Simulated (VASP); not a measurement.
Input of a VASP 6.6.1 run:

Contents of POSCAR:

```
GaN
1.0
    0.0000000000      2.1971630923      2.3098381227
    2.1971630923      0.0000000000      2.3098381227
    2.1971630923      2.1971630923      0.0000000000
Ga N
1 1
Direct
    0.0000000000      0.0000000000      0.0000000000
    0.7500000000      0.7500000000      0.7500000000
```

The input INCAR.step1:

```
ALGO     = Normal         # electronic algorithm
EDIFF    = 1E-5           # SCF threshold, eV
ENCUT    = 1460           # plane-wave cutoff, eV
GGA      = PE             # functional
GGA_COMPAT= False        
ISMEAR   = 0              # smearing method
LASPH    = True           # aspherical terms in the spheres
LCHARG   = False          # write CHGCAR
LREAL    = False          # projectors in reciprocal space
LWAVE    = True           # write WAVECAR
NBANDS   = 16             # bands
NELM     = 120            # most SCF steps
PREC     = Accurate       # precision mode
SIGMA    = 0.05           # smearing width, eV
```

INCAR.step2

```
ALGO     = Normal         # electronic algorithm
EDIFF    = 1E-6           # SCF threshold, eV
ENCUT    = 1460           # plane-wave cutoff, eV
GGA_COMPAT= False        
ISIF     = 2              # what is computed and relaxed
ISMEAR   = 0              # smearing method
ISTART   = 1            
LASPH    = True           # aspherical terms in the spheres
LCHARG   = False          # write CHGCAR
LMIXTAU  = True         
LREAL    = False          # projectors in reciprocal space
LWAVE    = False          # write WAVECAR
METAGGA  = R2SCAN         # meta-GGA
NBANDS   = 16             # bands
NELM     = 120            # most SCF steps
PREC     = Accurate       # precision mode
SIGMA    = 0.05           # smearing width, eV
```

Contents of KPOINTS:

```
k-points
0
Gamma
  10 10 10
```

Potentials or basis: VASP PAW PBE potentials, release 64 (Ga_d, N_h).

Launch:

```bash
$ cat potpaw_PBE.64/Ga_d/POTCAR potpaw_PBE.64/N_h/POTCAR > POTCAR
$ cp INCAR.step1 INCAR
$ mpirun -np 1 vasp_std > vasp.out
$ cp INCAR.step2 INCAR
$ mpirun -np 1 vasp_std > vasp.out
```

(1) Predict the band gap on the k mesh.

(2) What does it give for the pressure?

Results:

(1) 2.20 eV.

(2) 4.9 GPa.

Caveat: the cell differs from its parent crystal (strain -0.025 along x and y, +0.025 along z); the stress differs along the axes, from 0 to 7 GPa; the PAW data sets were made with another functional, which shifts forces and pressure a little.

Timing: the r2SCAN single point behind this (2 atoms in its input) took 6.2 min of wall time on one MPI rank of Intel Xeon Platinum 8488C (Sapphire Rapids). The host was shared, so the time is rough.
